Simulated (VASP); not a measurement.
# Se (P6/mmm) in VASP: further runs

The runs below take Se through single point, with LDA.

All numbers are computed with VASP 6.6.1; they aren't measurements. Logs are shortened: lines on timing, memory, paths and dates and some standing lists are left out, and cuts for length are marked.

## 1. The cell of the first run

Symmetry: P6/mmm, No. 191, hexagonal system. Conventional cell: a = 4.654 Å, b = 4.654 Å, c = 3.105 Å, α = 90.00°, β = 90.00°, γ = 120.00°. Within 4.1 Å of Se (site symmetry 6/mmm) lie 14 Se at 3.10 to 3.11 Å. Within 3.5 Å of Se (site symmetry -6m2) lie 11 Se at 2.69 to 3.11 Å.

This isn't the form of Se at room conditions, which is trigonal, of chains.

## 2. Single point, LDA

INCAR reads:

```
PREC     = Accurate       # precision mode
ENCUT    = 520            # plane-wave cutoff, eV
EDIFF    = 1E-7           # SCF threshold, eV
ISMEAR   = -1             # smearing method
SIGMA    = 0.1            # smearing width, eV
LREAL    = False          # projectors in reciprocal space
LASPH    = True           # aspherical terms in the spheres
NELM     = 100            # most SCF steps
ALGO     = Normal         # electronic algorithm
ISIF     = 2              # what is computed and relaxed
LWAVE    = False          # write WAVECAR
LCHARG   = False          # write CHGCAR
GGA      = CA             # functional
NBANDS   = 16             # bands
```

KPOINTS reads:

```
regular mesh
0
Gamma
  7 7 10
```

POSCAR reads:

```
Se
1.0
    4.6538744582      0.0000000000      0.0000000000
   -2.3269372291      4.0303735069      0.0000000000
    0.0000000000      0.0000000000      3.1051736948
Se
3
Direct
    1.0000000000      0.0000000000      0.0000000000
    0.3333333333      0.6666666667      0.5000000000
    0.6666666667      0.3333333333      0.5000000000
```

Potentials or basis: VASP PAW LDA potentials, release 64 (Se).

Launch:

```bash
> cat potpaw_LDA.64/Se/POTCAR > POTCAR
> mpirun -np 1 vasp_std > vasp.out
```

OUTCAR:

```text
PREC = Accurate
   ENCUT = 520
   EDIFF = 1E-7
   ISMEAR = -1
   LREAL = False
   LASPH = True
   NELM = 100
   ISIF = 2
   GGA = CA

 ion  position               nearest neighbor table
   1  0.000  0.000  0.000-
   2  0.333  0.667  0.500-   3 2.69   3 2.69   3 2.69
   3  0.667  0.333  0.500-   2 2.69   2 2.69   2 2.69

  LATTYP: Found a hexagonal cell.
 ALAT       =     4.6538744582
 C/A-ratio  =     0.6672233475

  Lattice vectors:

 A1 = (   4.6538744582,   0.0000000000,   0.0000000000)
 A2 = (  -2.3269372291,   4.0303735069,   0.0000000000)
 A3 = (   0.0000000000,   0.0000000000,   3.1051736948)

Analysis of symmetry for initial positions (statically):
=====================================================================
 Subroutine PRICEL returns:
 Original cell was already a primitive cell.

 Routine SETGRP: Setting up the symmetry group for a
 hexagonal supercell.

 Subroutine GETGRP returns: Found 24 space group operations
 (whereof 24 operations were pure point group operations)
 out of a pool of 24 trial point group operations.

The static configuration has the point symmetry D_6h.

Analysis of symmetry for dynamics (positions and initial velocities):
=====================================================================
 Subroutine PRICEL returns:
 Original cell was already a primitive cell.

 Routine SETGRP: Setting up the symmetry group for a
 hexagonal supercell.

 Subroutine GETGRP returns: Found 24 space group operations
 (whereof 24 operations were pure point group operations)
 out of a pool of 24 trial point group operations.

The dynamic configuration has the point symmetry D_6h.

 Subroutine INISYM returns: Found 24 space group operations
 (whereof 24 operations are pure point group operations),
 and found     1 'primitive' translations

----------------------------------------------------------------------------------------

                                     Primitive cell

  volume of cell :      58.2433

  direct lattice vectors                    reciprocal lattice vectors
     4.653874458  0.000000000  0.000000000     0.214874726  0.124057981  0.000000000
    -2.326937229  4.030373507  0.000000000     0.000000000  0.248115962  0.000000000
     0.000000000  0.000000000  3.105173695     0.000000000  0.000000000  0.322043176

  length of vectors
     4.653874458  4.653874458  3.105173695     0.248115962  0.248115962  0.322043176

[... 81 lines left out ...]
   NELM   =    100;   NELMIN=  2; NELMDL= -5     # of ELM steps
   EDIFF  = 0.1E-06   stopping-criterion for ELM
   LREAL  =      F    real-space projection
   EDIFFG = 0.1E-05   stopping-criterion for IOM
   NSW    =      0    number of steps for IOM
   IBRION =     -1    ionic relax: 0-MD 1-quasi-New 2-CG
   NFREE  =      0    steps in history (QN), initial steepest desc. (CG)
   ISIF   =      2    stress and relaxation
   ISYM   =      2    0-nonsym 1-usesym 2-fastsym
   POTIM  = 0.5000    time-step for ionic-motion
   TEBEG  =    0.0;   TEEND  =   0.0 temperature during run
   PSTRESS=    0.0 pullay stress
   NELECT =      18.0000    total number of electrons
   NUPDOWN=      -1.0000    fix difference up-down
   EMIN   =  10.00;   EMAX   =-10.00  energy-range for DOS
   EFERMI =   0.00;   METHOD = LEGACY
   ISMEAR =    -1;   SIGMA  =   0.10  broadening in eV -4-tet -1-fermi 0-gaus
   EFERMI_NEDOS =   21; number of points for ismear=-14 and -15
   IALGO  =     38    algorithm
   IMIX   =      4    mixing-type and parameters
     AMIX     =   0.40;   BMIX     =  1.00
     AMIX_MAG =   1.60;   BMIX_MAG =  1.00
  volume/ion in A,a.u.               =      19.41       131.02
  Fermi-wavevector in a.u.,A,eV,Ry     =   1.106837  2.091619 16.668340  1.225088
  Thomas-Fermi vector in A             =   2.243343
   LORBIT       =      0    0 simple, 1 ext, 2 COOP (PROOUT), +10 PAW based schemes
   GGA     = CA    functional components
   LHFCALC =     F    Hartree Fock is set to
   AEXX    =    0.0000 exact exchange contribution
   IVDW    =     0    specifies the selected vdW correction
   LEPSILON=     F    determine dielectric tensor
   LRPA    =     F    only Hartree local field effects (RPA)
 non-spin polarized calculation
  energy-cutoff  :      520.00
  volume of cell :       58.24
 maximum number of plane-waves:      1601
 NGX is ok and might be reduce to    36

 number of electron      17.9999999 magnetization

 Free energy of the ion-electron system (eV)
  ---------------------------------------------------
  ext. energy  EPLUGINS =         0.00000000
  ---------------------------------------------------
  free energy    TOTEN  =       -11.08508445 eV

  energy without entropy =      -11.03050255  energy(sigma->0) =      -11.05779350

 E-fermi :   6.1948     XC(G=0): -10.9603

 val. band max:        6.1395057097   @ k =   0.2857   0.1429   0.0000
 cond. band min:       6.2555074642   @ k =   0.2857   0.2857   0.4000
 fundamental gap:      0.1160017545
 Fermi energy:         6.1947680220

 k-point     1 :       0.0000    0.0000    0.0000
  band No.  band energies     occupation
      1     -10.5288      2.00000
      2      -5.7072      2.00000
      3      -5.3798      2.00000
      4       0.7344      2.00000
      5       0.7344      2.00000
      6       1.5746      2.00000
[... 433 lines left out ...]
      3      -7.0603      2.00000
      4       0.6593      2.00000
      5       2.0097      2.00000
      6       2.8828      2.00000
[... 8 lines left out ...]
     15      15.3687      0.00000
     16      16.1007      0.00000

 [... further k-points ...]

------------------------ aborting loop because EDIFF is reached ----------------------------------------

  FORCE on cell =-STRESS in cart. coord.  units (eV):
  Direction    XX          YY          ZZ          XY          YZ          ZX
  --------------------------------------------------------------------------------------
  -------------------------------------------------------------------------------------
  Total        0.0633132      0.0633132      0.0418740      0.0000000      0.0000000      0.0000000
  in kB        1.7416417      1.7416417      1.1518855      0.0000000      0.0000000      0.0000000
  external PRESSURE =       1.5450563 kB  Pullay stress =       0.0000000 kB

 VOLUME and BASIS-vectors are now :
 -----------------------------------------------------------------------------
  energy-cutoff  :      520.00
  volume of cell :       58.24
      direct lattice vectors                 reciprocal lattice vectors
     4.653874458  0.000000000  0.000000000     0.214874726  0.124057981  0.000000000
    -2.326937229  4.030373507  0.000000000     0.000000000  0.248115962  0.000000000
     0.000000000  0.000000000  3.105173695     0.000000000  0.000000000  0.322043176

 POSITION                                       TOTAL-FORCE (eV/Angst)
 -----------------------------------------------------------------------------------
      0.00000      0.00000      0.00000         0.000000      0.000000     -0.000000
     -0.00000      2.68692      1.55259        -0.000000     -0.000000      0.000000
      2.32694      1.34346      1.55259         0.000000      0.000000     -0.000000
 -----------------------------------------------------------------------------------
    total drift:                               -0.000000      0.000000     -0.000000

  FREE ENERGIE OF THE ION-ELECTRON SYSTEM (eV)
  ---------------------------------------------------
  free  energy   TOTEN  =       -11.0850844528 eV

  energy  without entropy=      -11.0305025517  energy(sigma->0) =      -11.05779350
```

OSZICAR:

```text
N       E                     dE             d eps       ncg     rms          rms(c)
DAV:   1     0.686516791895E+02    0.68652E+02   -0.78357E+03  1536   0.985E+02
DAV:   2    -0.756299829862E+01   -0.76215E+02   -0.72890E+02  2136   0.158E+02
DAV:   3    -0.111147399941E+02   -0.35517E+01   -0.35179E+01  1888   0.361E+01
DAV:   4    -0.111308505216E+02   -0.16111E-01   -0.16109E-01  2048   0.288E+00
DAV:   5    -0.111309158682E+02   -0.65347E-04   -0.65345E-04  1920   0.176E-01    0.681E+00
DAV:   6    -0.110927630825E+02    0.38153E-01   -0.90533E-02  1920   0.170E+00    0.412E+00
DAV:   7    -0.110875013072E+02    0.52618E-02   -0.33811E-02  1840   0.117E+00    0.165E+00
DAV:   8    -0.110852235339E+02    0.22778E-02   -0.84120E-03  1992   0.582E-01    0.120E-01
DAV:   9    -0.110851194596E+02    0.10407E-03   -0.11659E-03  1920   0.189E-01    0.631E-02
DAV:  10    -0.110850857346E+02    0.33725E-04   -0.12577E-04  1936   0.632E-02    0.148E-02
DAV:  11    -0.110850850017E+02    0.73291E-06   -0.12978E-05  2040   0.209E-02    0.813E-03
DAV:  12    -0.110850844817E+02    0.51996E-06   -0.20203E-06  1928   0.756E-03    0.218E-03
DAV:  13    -0.110850844528E+02    0.28911E-07   -0.16842E-07  1496   0.255E-03
   1 F= -.11085084E+02 E0= -.11057794E+02  d E =-.545819E-01
```

Run time: 24 s. Hardware: 1 thread of AMD EPYC 9R45 (Zen 5), shared host; peak memory 0.14 GiB.

Results:

* Free energy: -11.0851 eV
* Pressure: 0.2 GPa
* Band gap on the k mesh: zero (bands 9 and 10 overlap by 4.52 eV)

Levels at points of the mesh, in eV from the Fermi level:
```csv
k point,band 6,band 7,band 8,band 9,band 10,band 11,band 12,band 13
"(0.00, 0.00, 0.00)",-4.62,-4.62,-1.55,2.39,2.53,3.54,3.54,4.86
"(0.00, 0.00, 0.50)",-4.29,-3.68,-2.52,-1.81,-1.81,-0.73,-0.73,4.29
```

## 3. Single point, LDA (17.08 Å³/atom)

This run uses another cell than the first one, of 17.08 Å³/atom.

INCAR reads:

```
SYSTEM = Se
ALGO = Normal
EDIFF = 1E-6
ENCUT = 520
ISIF = 2
ISMEAR = -1
LASPH = .TRUE.
LCHARG = .FALSE.
LREAL = .FALSE.
LWAVE = .FALSE.
NBANDS = 16
NELM = 60
PREC = Accurate
SIGMA = 0.1
```

KPOINTS reads:

```
k-points
0
G
  9 9 11
  0 0 0
```

POSCAR reads:

```
Se
1.0
    4.4597332983      0.0000000000      0.0000000000
   -2.2298666491      3.8622423304      0.0000000000
    0.0000000000      0.0000000000      2.9756381802
Se
3
Direct
    1.0000000000      0.0000000000      0.0000000000
    0.3333333333      0.6666666667      0.5000000000
    0.6666666667      0.3333333333      0.5000000000
```

Potentials or basis: VASP PAW LDA potentials, release 64 (Se).

Launch:

```bash
> cat potpaw_LDA.64/Se/POTCAR > POTCAR
> mpirun -np 1 vasp_std > vasp.out
```

OUTCAR:

```text
SYSTEM = Se
   EDIFF = 1E-6
   ENCUT = 520
   ISIF = 2
   ISMEAR = -1
   LASPH = .TRUE.
   LREAL = .FALSE.
   NELM = 60
   PREC = Accurate

 ion  position               nearest neighbor table
   1  0.000  0.000  0.000-
   2  0.333  0.667  0.500-   3 2.57   3 2.57   3 2.57
   3  0.667  0.333  0.500-   2 2.57   2 2.57   2 2.57

  LATTYP: Found a hexagonal cell.
 ALAT       =     4.4597332983
 C/A-ratio  =     0.6672233475

  Lattice vectors:

 A1 = (   4.4597332983,   0.0000000000,   0.0000000000)
 A2 = (  -2.2298666491,   3.8622423304,   0.0000000000)
 A3 = (   0.0000000000,   0.0000000000,   2.9756381802)

Analysis of symmetry for initial positions (statically):
=====================================================================
 Subroutine PRICEL returns:
 Original cell was already a primitive cell.

 Routine SETGRP: Setting up the symmetry group for a
 hexagonal supercell.

 Subroutine GETGRP returns: Found 24 space group operations
 (whereof 24 operations were pure point group operations)
 out of a pool of 24 trial point group operations.

[... 165 lines left out ...]

 val. band max:        8.0141039574   @ k =   0.1111   0.1111   0.4545
 cond. band min:       8.0630123228   @ k =   0.3333   0.2222   0.0000
 fundamental gap:      0.0489083654
 Fermi energy:         8.0144999273

 k-point     1 :       0.0000    0.0000    0.0000
  band No.  band energies     occupation
      1     -10.0659      2.00000
      2      -4.0487      2.00000
      3      -3.6779      2.00000
      4       1.6179      2.00000
      5       1.6179      2.00000
      6       2.4879      2.00000
[... 433 lines left out ...]
      3      -6.6419      2.00000
      4       2.4027      2.00000
      5       3.7074      2.00000
      6       3.7074      2.00000
[... 8 lines left out ...]
     15      17.0744      0.00000
     16      17.7512      0.00000

 [... further k-points ...]

------------------------ aborting loop because EDIFF is reached ----------------------------------------

  FORCE on cell =-STRESS in cart. coord.  units (eV):
  Direction    XX          YY          ZZ          XY          YZ          ZX
  --------------------------------------------------------------------------------------
  -------------------------------------------------------------------------------------
  Total        5.1310727      5.1310727      4.1443879      0.0000000     -0.0000000      0.0000000
  in kB      160.3947776    160.3947776    129.5515006      0.0000000     -0.0000000      0.0000000
  external PRESSURE =     150.1136853 kB  Pullay stress =       0.0000000 kB

 VOLUME and BASIS-vectors are now :
 -----------------------------------------------------------------------------
  energy-cutoff  :      520.00
  volume of cell :       51.25
      direct lattice vectors                 reciprocal lattice vectors
     4.459733298  0.000000000  0.000000000     0.224228655  0.129458474  0.000000000
    -2.229866649  3.862242330  0.000000000     0.000000000  0.258916949  0.000000000
     0.000000000  0.000000000  2.975638180     0.000000000  0.000000000  0.336062364

 POSITION                                       TOTAL-FORCE (eV/Angst)
 -----------------------------------------------------------------------------------
      0.00000      0.00000      0.00000         0.000000      0.000000     -0.000000
     -0.00000      2.57483      1.48782         0.000000      0.000000      0.000000
      2.22987      1.28741      1.48782        -0.000000      0.000000     -0.000000
 -----------------------------------------------------------------------------------
    total drift:                               -0.000000      0.000000     -0.000000

  FREE ENERGIE OF THE ION-ELECTRON SYSTEM (eV)
  ---------------------------------------------------
  free  energy   TOTEN  =       -10.7728883348 eV

  energy  without entropy=      -10.7248002785  energy(sigma->0) =      -10.74884431
```

OSZICAR:

```text
N       E                     dE             d eps       ncg     rms          rms(c)
DAV:   1     0.686876689497E+02    0.68688E+02   -0.78630E+03  2304   0.987E+02
DAV:   2    -0.744370604516E+01   -0.76131E+02   -0.72467E+02  3184   0.164E+02
DAV:   3    -0.107979343904E+02   -0.33542E+01   -0.33320E+01  2864   0.356E+01
DAV:   4    -0.108116229611E+02   -0.13689E-01   -0.13686E-01  3048   0.268E+00
DAV:   5    -0.108116652209E+02   -0.42260E-04   -0.42259E-04  2880   0.144E-01    0.884E+00
DAV:   6    -0.107780459313E+02    0.33619E-01   -0.68221E-02  2920   0.155E+00    0.537E+00
DAV:   7    -0.107740414570E+02    0.40045E-02   -0.20881E-02  2816   0.982E-01    0.132E+00
DAV:   8    -0.107729598489E+02    0.10816E-02   -0.30270E-03  3008   0.406E-01    0.932E-02
DAV:   9    -0.107729039866E+02    0.55862E-04   -0.55298E-04  2912   0.137E-01    0.493E-02
DAV:  10    -0.107728885823E+02    0.15404E-04   -0.60934E-05  3016   0.467E-02    0.110E-02
DAV:  11    -0.107728883348E+02    0.24751E-06   -0.82945E-06  2864   0.176E-02
   1 F= -.10772888E+02 E0= -.10748844E+02  d E =-.480881E-01
```

Wall time 29 s (1 thread of AMD EPYC 9R45 (Zen 5), shared host); peak memory 0.15 GiB.

Results:

| Property | Result |
| --- | --- |
| Free energy | -10.7729 eV |
| Pressure | 15.0 GPa |
| Band gap on the k mesh | zero (bands 9 and 10 overlap by 5.48 eV) |

Levels at points of the mesh, in eV from the Fermi level:
| k point | band 5 | band 6 | band 7 | band 8 | band 9 | band 10 | band 11 | band 12 | band 13 | band 14 |
| --- | --- | --- | --- | --- | --- | --- | --- | --- | --- | --- |
| (0.00, 0.00, 0.00) | -6.40 | -5.53 | -5.53 | -1.86 | 2.94 | 3.09 | 4.29 | 4.29 | 4.38 | 12.20 |

Caveat: the cell stands under pressure.

## 4. Single point, LDA (17.86 Å³/atom)

This run uses another cell than the first one, of 17.86 Å³/atom.

INCAR reads:

```
ALGO = Normal
EDIFF = 1E-6
ENCUT = 520
GGA = CA
ISIF = 2
ISMEAR = -1
LASPH = True
LCHARG = True
LELF = True
LREAL = False
LVHAR = True
LWAVE = False
NBANDS = 16
NELM = 100
PREC = Accurate
SIGMA = 0.1
```

KPOINTS reads:

```
k-points
0
Gamma
  9 9 11
```

POSCAR reads:

```
Se
1.0
    4.5263062967      0.0000000000      0.0000000000
   -2.2631531484      3.9198962383      0.0000000000
    0.0000000000      0.0000000000      3.0200572391
Se
3
Direct
    1.0000000000      0.0000000000      0.0000000000
    0.3333333333      0.6666666667      0.5000000000
    0.6666666667      0.3333333333      0.5000000000
```

Launch:

```bash
> cat potpaw_LDA.64/Se/POTCAR > POTCAR
> mpirun -np 1 vasp_std > vasp.out
```

It took 33 s on 1 thread of AMD EPYC 9R45 (Zen 5), shared host; peak memory 0.15 GiB.

Results (log left out):

```
Free energy            : -10.9451 eV
Pressure               : 8.9 GPa
Band gap on the k mesh : zero (bands 9 and 10 overlap by 5.09 eV)
```

Stress tensor (GPa, compression positive):
```
9.38 0.00 0.00
0.00 9.38 0.00
0.00 0.00 7.93
```

Levels at points of the mesh, in eV from the Fermi level:
```csv
k point,band 7,band 8,band 9,band 10,band 11,band 12
"(0.00, 0.00, 0.00)",-5.20,-1.76,2.73,2.88,4.01,4.01
```

Caveat: the cell stands under pressure.

## 5. Single point, LDA (18.64 Å³/atom)

This run uses another cell than the first one, of 18.64 Å³/atom.

INCAR reads:

```
ALGO     = Normal         # electronic algorithm
EDIFF    = 1E-6           # SCF threshold, eV
ENCUT    = 520            # plane-wave cutoff, eV
GGA      = CA             # functional
ISIF     = 2              # what is computed and relaxed
ISMEAR   = -1             # smearing method
LASPH    = True           # aspherical terms in the spheres
LCHARG   = False          # write CHGCAR
LREAL    = False          # projectors in reciprocal space
LWAVE    = False          # write WAVECAR
NBANDS   = 16             # bands
NELM     = 80             # most SCF steps
PREC     = Accurate       # precision mode
SIGMA    = 0.1            # smearing width, eV
```

KPOINTS is that of step 4.

POSCAR reads:

```
Se
1.0
    4.5909765525      0.0000000000      0.0000000000
   -2.2954882763      3.9759023227      0.0000000000
    0.0000000000      0.0000000000      3.0632067436
Se
3
Direct
    1.0000000000      0.0000000000      0.0000000000
    0.3333333333      0.6666666667      0.5000000000
    0.6666666667      0.3333333333      0.5000000000
```

Launch:

```bash
> cat potpaw_LDA.64/Se/POTCAR > POTCAR
> mpirun -np 1 vasp_std > vasp.out
```

Wall time 32 s (1 thread of AMD EPYC 9R45 (Zen 5), shared host); peak memory 0.15 GiB.

Results (log left out):

```
Free energy            : -11.0378 eV
Pressure               : 4.0 GPa
Band gap on the k mesh : zero (bands 9 and 10 overlap by 4.73 eV)
```

Stress tensor (GPa, compression positive):
```
4.05 0.00 0.00
0.00 4.05 0.00
0.00 0.00 3.92
```

Levels at points of the mesh, in eV from the Fermi level:
| k point | band 5 | band 6 | band 7 | band 8 | band 9 | band 10 | band 11 | band 12 | band 13 | band 14 |
| --- | --- | --- | --- | --- | --- | --- | --- | --- | --- | --- |
| (0.00, 0.00, 0.00) | -5.76 | -4.90 | -4.90 | -1.66 | 2.54 | 2.69 | 3.76 | 3.76 | 4.70 | 11.46 |

Caveat: the cell stands under pressure.

## 6. Overview

```csv
cell,k mesh,gap on the mesh (eV),pressure (GPa)
"a = 4.654, b = 4.654, c = 3.105 Å, angles 90.0, 90.0, 120.0°, 3 atoms",7 × 7 × 10,none,0.2
"a = 4.460, b = 4.460, c = 2.976 Å, angles 90.0, 90.0, 120.0°, 3 atoms",9 × 9 × 11,none,15.0
"a = 4.526, b = 4.526, c = 3.020 Å, angles 90.0, 90.0, 120.0°, 3 atoms",9 × 9 × 11,none,8.9
"a = 4.591, b = 4.591, c = 3.063 Å, angles 90.0, 90.0, 120.0°, 3 atoms",9 × 9 × 11,none,4.0
```

Alike in all rows: task single point; level LDA; potentials or basis VASP PAW LDA potentials, release 64 (Se); no spin polarisation; cutoff (eV) 520; smearing fermi-dirac 0.1 eV.

Caveats: the cell stands under pressure (at least some runs).

Absolute energies hang on the potentials; compare differences alone.

The gap in the log of VASP goes by the Fermi energy; the results here count the filled bands.